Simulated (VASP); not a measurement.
# InAs (F-43m) in VASP: single point with PBE

Aim: the single point of InAs with PBE.

All numbers are computed with VASP 6.6.1; they aren't measurements. Logs are shortened: lines on timing, memory, paths and dates and some standing lists are left out, and cuts for length are marked.

## 1. The cell of the first run

The structure is cubic, space group F-43m (No. 216). Conventional cell: a = 6.186 Å, b = 6.186 Å, c = 6.186 Å, α = 90.00°, β = 90.00°, γ = 90.00°. Within 3.5 Å of In (site symmetry -43m) lie 4 As at 2.68 Å. Within 3.5 Å of As (site symmetry -43m) lie 4 In at 2.68 Å.

## 2. Single point, PBE

File POSCAR:

```
InAs
1.0
    0.0000000000      3.0932302981      3.0932302981
    3.0932302981      0.0000000000      3.0932302981
    3.0932302981      3.0932302981      0.0000000000
In As
1 1
Direct
    0.0000000000      0.0000000000      0.0000000000
    0.2500000000      0.2500000000      0.2500000000
```

File INCAR.step1:

```
SYSTEM = InAs
PREC = Accurate
ENCUT = 400
EDIFF = 1E-6
ISMEAR = 0
SIGMA = 0.1
LREAL = .False.
LASPH = .True.
NELM = 120
ALGO = Normal
ISIF = 2
LWAVE = .False.
LCHARG = .True.
GGA = PE
NBANDS = 16
GGA_COMPAT = .False.
NEDOS = 2001
LORBIT = 11
```

File KPOINTS.step1:

```
Automatic mesh
0
Gamma
  12 12 12
  0 0 0
```

File INCAR.step2:

```
SYSTEM = InAs
PREC = Accurate
ENCUT = 400
EDIFF = 1E-6
ISMEAR = -5
SIGMA = 0.1
LREAL = .False.
LASPH = .True.
NELM = 120
ALGO = Normal
ISIF = 2
LWAVE = .False.
LCHARG = .False.
GGA = PE
LORBIT = 10
NEDOS = 1001
ICHARG = 11
GGA_COMPAT = .False.
```

File KPOINTS.step2:

```
Automatic mesh
0
Gamma
  18 18 18
  0 0 0
```

Potentials or basis: VASP PAW PBE potentials, release 64 (In_d, As).

Run with:

```bash
$ cat potpaw_PBE.64/In_d/POTCAR potpaw_PBE.64/As/POTCAR > POTCAR
$ cp INCAR.step1 INCAR
$ cp KPOINTS.step1 KPOINTS
$ mpirun -np 1 vasp_std > vasp.out
$ cp INCAR.step2 INCAR
$ cp KPOINTS.step2 KPOINTS
$ mpirun -np 1 vasp_std > vasp.out
```

OUTCAR:

```text
SYSTEM = InAs
   PREC = Accurate
   ENCUT = 400
   EDIFF = 1E-6
   ISMEAR = -5
   LREAL = .False.
   LASPH = .True.
   NELM = 120
   ISIF = 2
   GGA = PE
   LORBIT = 10
   ICHARG = 11

 ion  position               nearest neighbor table
   1  0.000  0.000  0.000-   2 2.68   2 2.68   2 2.68   2 2.68
   2  0.250  0.250  0.250-   1 2.68   1 2.68   1 2.68   1 2.68

  LATTYP: Found a face centered cubic cell.
 ALAT       =     6.1864605962

  Lattice vectors:

 A1 = (   0.0000000000,   3.0932302981,   3.0932302981)
 A2 = (   3.0932302981,   0.0000000000,   3.0932302981)
 A3 = (   3.0932302981,   3.0932302981,   0.0000000000)

Analysis of symmetry for initial positions (statically):
=====================================================================
 Subroutine PRICEL returns:
 Original cell was already a primitive cell.

 Routine SETGRP: Setting up the symmetry group for a
 face centered cubic supercell.

 Subroutine GETGRP returns: Found 24 space group operations
 (whereof 24 operations were pure point group operations)
 out of a pool of 48 trial point group operations.

The static configuration has the point symmetry T_d .

Analysis of symmetry for dynamics (positions and initial velocities):
=====================================================================
 Subroutine PRICEL returns:
 Original cell was already a primitive cell.

 Routine SETGRP: Setting up the symmetry group for a
 face centered cubic supercell.

 Subroutine GETGRP returns: Found 24 space group operations
 (whereof 24 operations were pure point group operations)
 out of a pool of 48 trial point group operations.

The dynamic configuration has the point symmetry T_d .

 Subroutine INISYM returns: Found 24 space group operations
 (whereof 24 operations are pure point group operations),
 and found     1 'primitive' translations

----------------------------------------------------------------------------------------

                                     Primitive cell

  volume of cell :      59.1925

  direct lattice vectors                    reciprocal lattice vectors
     0.000000000  3.093230298  3.093230298    -0.161643315  0.161643315  0.161643315
     3.093230298  0.000000000  3.093230298     0.161643315 -0.161643315  0.161643315
     3.093230298  3.093230298  0.000000000     0.161643315  0.161643315 -0.161643315

  length of vectors
     4.374488239  4.374488239  4.374488239     0.279974435  0.279974435  0.279974435

  position of ions in fractional coordinates (direct lattice)
     0.000000000  0.000000000  0.000000000
     0.250000000  0.250000000  0.250000000

  ion indices of the primitive-cell ions
   primitive index   ion index
                 1           1
                 2           2

----------------------------------------------------------------------------------------

 KPOINTS: Automatic mesh

Automatic generation of k-mesh.
 Grid dimensions read from file:
 generate k-points for:   18   18   18

 Generating k-lattice:

  Cartesian coordinates                     Fractional coordinates (reciprocal lattice)
    -0.008980184  0.008980184  0.008980184     0.055555556  0.000000000  0.000000000
     0.008980184 -0.008980184  0.008980184     0.000000000  0.055555556  0.000000000
     0.008980184  0.008980184 -0.008980184     0.000000000  0.000000000  0.055555556

  Length of vectors
     0.015554135  0.015554135  0.015554135

  Shift w.r.t. Gamma in fractional coordinates (k-lattice)
     0.000000000  0.000000000  0.000000000

 TETIRR: Found    806 inequivalent tetrahedra from    34992

 Subroutine IBZKPT returns following result:
 ===========================================

 Found    195 irreducible k-points:

 Following reciprocal coordinates:
            Coordinates               Weight
  0.000000  0.000000  0.000000      1.000000
  0.055556  0.000000  0.000000      8.000000
  0.111111  0.000000  0.000000      8.000000
  0.166667  0.000000  0.000000      8.000000
  0.222222  0.000000  0.000000      8.000000
  0.277778  0.000000  0.000000      8.000000
[... 16 lines left out ...]
 -0.277778  0.055556  0.000000     24.000000
 -0.222222  0.055556  0.000000     24.000000
 [... further k-points ...]
   k-points           NKPTS =    195   k-points in BZ     NKDIM =    195   number of bands    NBANDS=     13
   number of dos      NEDOS =   1001   number of ions     NIONS =      2
   total plane-waves  NPLWV =  27000
   dimension x,y,z NGX =    30 NGY =   30 NGZ =   30
   dimension x,y,z NGXF=    60 NGYF=   60 NGZF=   60
   ions per type =               1   1
   NGX,Y,Z   is equivalent  to a cutoff of  11.40, 11.40, 11.40 a.u.
   NGXF,Y,Z  is equivalent  to a cutoff of  22.80, 22.80, 22.80 a.u.
 SYSTEM =  InAs
   PREC   = accura    normal or accurate (medium, high low for compatibility)
   ISTART =      0    job   : 0-new  1-cont  2-samecut
   ICHARG =     11    charge: 1-file 2-atom 10-const
   ISPIN  =      1    spin polarized calculation?
   LNONCOLLINEAR =      F non collinear calculations
   LSORBIT =      F    spin-orbit coupling
   LASPH  =      T    aspherical Exc in radial PAW
   ENCUT  =  400.0 eV  29.40 Ry    5.42 a.u.   7.13  7.13  7.13*2*pi/ulx,y,z
   NELM   =    120;   NELMIN=  2; NELMDL=  0     # of ELM steps
   EDIFF  = 0.1E-05   stopping-criterion for ELM
   LREAL  =      F    real-space projection
   EDIFFG = 0.1E-04   stopping-criterion for IOM
   NSW    =      0    number of steps for IOM
   IBRION =     -1    ionic relax: 0-MD 1-quasi-New 2-CG
   NFREE  =      0    steps in history (QN), initial steepest desc. (CG)
   ISIF   =      2    stress and relaxation
   ISYM   =      2    0-nonsym 1-usesym 2-fastsym
   POTIM  = 0.5000    time-step for ionic-motion
   TEBEG  =    0.0;   TEEND  =   0.0 temperature during run
   PSTRESS=    0.0 pullay stress
   NELECT =      18.0000    total number of electrons
   NUPDOWN=      -1.0000    fix difference up-down
   EMIN   =  10.00;   EMAX   =-10.00  energy-range for DOS
   EFERMI =   0.00;   METHOD = LEGACY
   ISMEAR =    -5;   SIGMA  =   0.10  broadening in eV -4-tet -1-fermi 0-gaus
   EFERMI_NEDOS =   21; number of points for ismear=-14 and -15
   IALGO  =     38    algorithm
   IMIX   =      4    mixing-type and parameters
     AMIX     =   0.40;   BMIX     =  1.00
     AMIX_MAG =   1.60;   BMIX_MAG =  1.00
  volume/ion in A,a.u.               =      29.60       199.73
  Fermi-wavevector in a.u.,A,eV,Ry     =   1.100889  2.080378 16.489661  1.211956
  Thomas-Fermi vector in A             =   2.237307
   LORBIT       =     10    0 simple, 1 ext, 2 COOP (PROOUT), +10 PAW based schemes
   GGA     = PE    functional components
   LHFCALC =     F    Hartree Fock is set to
   AEXX    =    0.0000 exact exchange contribution
   IVDW    =     0    specifies the selected vdW correction
   LEPSILON=     F    determine dielectric tensor
   LRPA    =     F    only Hartree local field effects (RPA)
 non-spin polarized calculation
 Fermi weights with tetrahedron method with Bloechl corrections
  energy-cutoff  :      400.00
  volume of cell :       59.19
 maximum number of plane-waves:      1090
 NGX is ok and might be reduce to    30

 number of electron      18.0000004 magnetization

 Free energy of the ion-electron system (eV)
  ---------------------------------------------------
  ext. energy  EPLUGINS =         0.00000000
  ---------------------------------------------------
  free energy    TOTEN  =        -7.71976911 eV

  energy without entropy =       -7.71976911  energy(sigma->0) =       -7.71976911

 E-fermi :   3.8422     XC(G=0):  -8.7963

 val. band max:        3.8412875816   @ k =   0.0000   0.0000   0.0000
 cond. band min:       3.8412878988   @ k =   0.0000   0.0000   0.0000
 fundamental gap:      0.0000003172
 Fermi energy:         3.8421947696

 k-point     1 :       0.0000    0.0000    0.0000
  band No.  band energies     occupation
      1     -10.4262      2.00000
      2     -10.4262      2.00000
      3     -10.4262      2.00000
      4     -10.3247      2.00000
      5     -10.3247      2.00000
      6      -7.6005      2.00000
      7       3.2991      2.00000
      8       3.8413      2.00000
      9       3.8413      2.00000
     10       3.8413      0.00001
     11       7.7146      0.00000
     12       7.7146      0.00000
     13       7.7146      0.00000

 k-point     2 :       0.0556    0.0000    0.0000
  band No.  band energies     occupation
      1     -10.4292      2.00000
      2     -10.4252      2.00000
      3     -10.4252      2.00000
      4     -10.3248      2.00000
      5     -10.3248      2.00000
      6      -7.5719      2.00000
      7       2.8134      2.00000
      8       3.8042      2.00000
      9       3.8042      2.00000
     10       4.2333     -0.00000
     11       7.7111      0.00000
     12       7.7713      0.00000
     13       7.7713      0.00000

 k-point     3 :       0.1111    0.0000    0.0000
  band No.  band energies     occupation
      1     -10.4378      2.00000
      2     -10.4225      2.00000
      3     -10.4225      2.00000
      4     -10.3248      2.00000
      5     -10.3248      2.00000
      6      -7.4877      2.00000
      7       2.0900      2.00000
      8       3.7030      2.00000
      9       3.7030      2.00000
     10       4.6583      0.00000
     11       7.7758      0.00000
     12       7.9232      0.00000
     13       7.9232      0.00000
[... 305 lines left out ...]
 k-point    23 :      -0.2778    0.0556    0.0000
  band No.  band energies     occupation
      1     -10.4893      2.00000
      2     -10.4082      2.00000
      3     -10.4062      2.00000
      4     -10.3247      2.00000
      5     -10.3212      2.00000
      6      -6.8682      2.00000
      7      -0.2976      2.00000
      8       2.8766      2.00000
      9       3.2878      2.00000
     10       5.0927      0.00000
     11       8.3987      0.00000
     12       8.4757      0.00000
     13       9.3020      0.00000

 k-point    24 :      -0.2222    0.0556    0.0000
  band No.  band energies     occupation
      1     -10.4740      2.00000
      2     -10.4126      2.00000
      3     -10.4101      2.00000
      4     -10.3258      2.00000
      5     -10.3223      2.00000
      6      -7.0833      2.00000
      7       0.3471      2.00000
      8       3.0249      2.00000
      9       3.4452      2.00000
     10       5.1458      0.00000
     11       8.2628      0.00000
     12       8.2687      0.00000
     13       8.8604      0.00000

 [... further k-points ...]

------------------------ aborting loop because EDIFF is reached ----------------------------------------

  FORCE on cell =-STRESS in cart. coord.  units (eV):
  Direction    XX          YY          ZZ          XY          YZ          ZX
  --------------------------------------------------------------------------------------
  -------------------------------------------------------------------------------------
  Total        0.0125972      0.0125972      0.0125972     -0.0000000      0.0000000     -0.0000000
  in kB        0.3409726      0.3409726      0.3409726     -0.0000000      0.0000000     -0.0000000
  external PRESSURE =       0.3409726 kB  Pullay stress =       0.0000000 kB

 VOLUME and BASIS-vectors are now :
 -----------------------------------------------------------------------------
  energy-cutoff  :      400.00
  volume of cell :       59.19
      direct lattice vectors                 reciprocal lattice vectors
     0.000000000  3.093230298  3.093230298    -0.161643315  0.161643315  0.161643315
     3.093230298  0.000000000  3.093230298     0.161643315 -0.161643315  0.161643315
     3.093230298  3.093230298  0.000000000     0.161643315  0.161643315 -0.161643315

 POSITION                                       TOTAL-FORCE (eV/Angst)
 -----------------------------------------------------------------------------------
      0.00000      0.00000      0.00000        -0.000000     -0.000000     -0.000000
      1.54662      1.54662      1.54662         0.000000      0.000000      0.000000
 -----------------------------------------------------------------------------------
    total drift:                                0.000000      0.000000      0.000000

  FREE ENERGIE OF THE ION-ELECTRON SYSTEM (eV)
  ---------------------------------------------------
  free  energy   TOTEN  =        -7.7197691106 eV

  energy  without entropy=       -7.7197691106  energy(sigma->0) =       -7.71976911

 total charge

# of ion       s       p       d       tot
------------------------------------------
    1        0.850   0.670   9.880  11.400
    2        1.226   1.526   0.019   2.771
--------------------------------------------------
tot          2.076   2.196   9.899  14.171
```

Run time: 63 s. Hardware: 1 thread of Intel Xeon 8481C, shared host; peak memory 0.25 GiB.

Results:

```yaml
Valence_electrons_inside_the_program's_atomic_spheres: In 11.40; As 2.77
```

Levels at points of the mesh, in eV from the Fermi level:
```tsv
k point	band 7	band 8	band 9	band 10	band 11	band 12
(0.00, 0.00, 0.00)	-0.54	0.00	0.00	0.00	3.87	3.87
(0.50, 0.00, 0.00)	-5.43	-0.89	-0.89	0.81	4.63	4.63
(0.50, 0.50, 0.00)	-5.56	-2.10	-2.10	1.66	2.04	8.76
```

Caveat: spin-orbit coupling is left out, which moves the levels of the heavy elements.
